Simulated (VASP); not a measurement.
Input of a VASP 6.6.1 run:

INCAR

```
PREC     = Accurate       # precision mode
ENCUT    = 500            # plane-wave cutoff, eV
EDIFF    = 1E-6           # SCF threshold, eV
ISMEAR   = 0              # smearing method
SIGMA    = 0.2            # smearing width, eV
LREAL    = F              # projectors in reciprocal space
LASPH    = T              # aspherical terms in the spheres
NELM     = 120            # most SCF steps
ALGO     = Normal         # electronic algorithm
ISIF     = 2              # what is computed and relaxed
LWAVE    = F              # write WAVECAR
LCHARG   = F              # write CHGCAR
GGA      = PE             # functional
NBANDS   = 37             # bands
GGA_COMPAT= F
```

Contents of KPOINTS:

```
Automatic mesh
0
Gamma
  6 6 6
```

File POSCAR:

```
Ta4Ge
1.0
   -3.5785286771      3.5785286771      1.7435852954
    3.5785286771     -3.5785286771      1.7435852954
    3.5785286771      3.5785286771     -1.7435852954
Ta Ge
4 1
Direct
    0.4067827287      0.7995940445      0.2063767732
    0.5932172713      0.2004059555      0.7936232268
    0.2004059555      0.4067827287      0.6071886842
    0.7995940445      0.5932172713      0.3928113158
    0.0000000000      0.0000000000      0.0000000000
```

Potentials or basis: VASP PAW PBE potentials, release 64 (Ta_pv, Ge_d).

The run is started by

```sh
$ cat potpaw_PBE.64/Ta_pv/POTCAR potpaw_PBE.64/Ge_d/POTCAR > POTCAR
$ mpirun -np 1 vasp_std > vasp.out
```

(1) Estimate the largest force.

(2) Predict the band gap on the k mesh.

(3) What does it give for the pressure?

## Answers

(1) 0.038 eV/Å.

(2) zero (bands 29 and 30 overlap by 0.48 eV).

(3) 0.1 GPa.

Caveat: spin-orbit coupling is left out, which moves the levels of the heavy elements.

The PBE single point behind this (5 atoms in its input) took 2.8 min of wall time on one MPI rank of Intel Xeon 8481C. The host was shared with other jobs, which can slow a run.
